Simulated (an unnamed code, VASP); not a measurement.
**Be3ZnSe4: VASP beside the unnamed code**

```
CELL_PARAMETERS angstrom
5.31996 0.00000 0.00000
0.00000 5.31996 0.00000
0.00000 0.00000 5.31996
ATOMIC_POSITIONS crystal
Be 0.50000 0.00000 0.00000
Be 0.00000 0.00000 0.50000
Be 0.00000 0.50000 0.00000
Zn 0.50000 0.50000 0.50000
Se 0.76277 0.23723 0.76277
Se 0.76277 0.76277 0.23723
Se 0.23723 0.23723 0.23723
Se 0.23723 0.76277 0.76277
```

Alike in both runs: task single point; functional PBE; k mesh 4 × 4 × 4; occupations gaussian, width 0.02 eV; no spin polarisation.

|  | VASP | unnamed code |
| --- | --- | --- |
| version | VASP 6.6.1 | unnamed code |
| potentials or method | VASP PAW PBE potentials, release 64 (Be, Zn, Se) | scalar-relativistic, plane waves, PAW |
| plane-wave cutoff (eV) | 600 | 420 |
| valence electrons in the cell | 42 | 82 |

The unnamed code gave:

- gap on the k mesh at the Fermi level (eV): 2.75
- pressure (GPa): 0.0
- rms of the force components (eV/Å): 0.002

**Question.** Which values does VASP return?

**Answer.** gap on the k mesh at the Fermi level (eV): 2.75; pressure (GPa): 0.2; rms of the force components (eV/Å): 0.007.

Atom by atom the forces differ by 0.005 eV/Å (rms over components). With one functional, cell and mesh, what is left measures potentials, basis and numerics. VASP's potentials hold 42 valence electrons a cell and the unnamed code's 82, so a difference there can come from the potentials and not from the codes.

Cost of the runs:

- unnamed code: 3.5 s of wall time on 1 thread of an Intel Xeon 6975P-C (Granite Rapids), started by `dft run input.yaml --threads 1 --pin off --max-ram 2560MiB --backend cpu --events-out ev --progress --plain --runs-dir out`.

Each time is that of a single run on a host shared with other jobs, which can slow it. A time includes anything else that the run computed. The unnamed code was a development build. These times show the scale of the cost.
